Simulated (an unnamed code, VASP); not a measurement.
# One calculation of Fe, two programs

POSCAR

```
Fe
1.0
    0.0000000000      2.0044192720      2.0285389838
    1.5468095167      0.0000000000      2.0285389838
    1.5468095167      2.0044192720      0.0000000000
Fe
1
Direct
    0.0000000000      0.0000000000      0.0000000000
```

File INCAR.step1:

```
SYSTEM = Fe
PREC = Accurate
ENCUT = 520
ISMEAR = -1
SIGMA = 0.1
LREAL = .FALSE.
LASPH = .TRUE.
NELM = 150
ISPIN = 2
MAGMOM = 3
LMAXMIX = 4
NBANDS = 14
GGA = PE
ALGO = Normal
EDIFF = 1E-4
LWAVE = .TRUE.
LCHARG = .FALSE.
```

INCAR.step2

```
SYSTEM = Fe
PREC = Accurate
ENCUT = 520
EDIFF = 1E-6
ISMEAR = -1
SIGMA = 0.1
LREAL = .FALSE.
LASPH = .TRUE.
NELM = 150
ALGO = Normal
ISIF = 2
LWAVE = .FALSE.
LCHARG = .FALSE.
ISPIN = 2
MAGMOM = 3
LORBIT = 11
LMAXMIX = 4
METAGGA = R2SCAN
LMIXTAU = .TRUE.
NBANDS = 14
ISTART = 1
```

File KPOINTS:

```
Automatic mesh
0
G
  14 14 14
  0 0 0
```

Input for the unnamed code:

```yaml
crystal:
  lattice:
    - [0.0, 2.004419272, 2.0285389838]
    - [1.5468095167, 0.0, 2.0285389838]
    - [1.5468095167, 2.004419272, 0.0]
  atoms:
    - { symbol: Fe, position: [0.0, 0.0, 0.0], spin: 3.0 }
magnetization:
  spin_polarized: true
kpoints:
  mp_grid: { grid: [14, 14, 14] }
scf:
  occupations: { method: fermi_dirac, width: 0.1 }
  lower_state_search: "off"
hamiltonian:
  xc: r2scan
  pseudopotentials: { kind: paw }
output:
  forces: true
  stress: true
  eigenvalues: true
  populations: true
```

Change from the starting cell: volume scaled by 1.1, PAW files.

Alike in both runs: task single point; functional r2SCAN; k mesh 14 × 14 × 14; occupations fermi-dirac, width 0.1 eV; collinear spin.

|  | VASP | unnamed code |
| --- | --- | --- |
| version | VASP 6.6.1 | unnamed code |
| potentials or method | VASP PAW PBE potentials, release 64 (Fe) | PAW with the unnamed code's default frozen-core files, scalar-relativistic |
| plane-wave cutoff (eV) | 520 | 500 |
| valence electrons in the cell | 8 | 16 |

The unnamed code gave:

* pressure (GPa): -8.4
* traceless stress, the component that is largest in VASP (GPa): -2.43
* net moment per atom (μB): 2.77
* size of the moment on the site where the two differ most (μB): 2.92

Q: Estimate VASP's values.

A: Pressure (GPa): -8.8; traceless stress, the component that is largest in VASP (GPa): -2.29; net moment per atom (μB): 2.76; size of the moment on the site where the two differ most (μB): 2.85.

VASP's potentials were made for PBE, not for r2SCAN. Site moments also hang on the region over which each program counts them. With one functional, cell and mesh, what is left measures potentials, basis and numerics. VASP's potentials hold 8 valence electrons a cell and the unnamed code's 16, so a difference there can come from the potentials and not from the codes. The unnamed code's warnings: stability check not made.

Time and hardware:

- unnamed code: 39 s of wall time on 1 thread of an Arm Neoverse V1, started by `dft run input.yaml --threads 1 --pin off --max-ram 3072MiB --backend cpu --events-out ev --progress --plain --runs-dir out`.

Each run was timed once on a host shared with other jobs, which can slow it. A time includes anything else that the run computed. The unnamed code was a development build. These times show the scale of the cost.
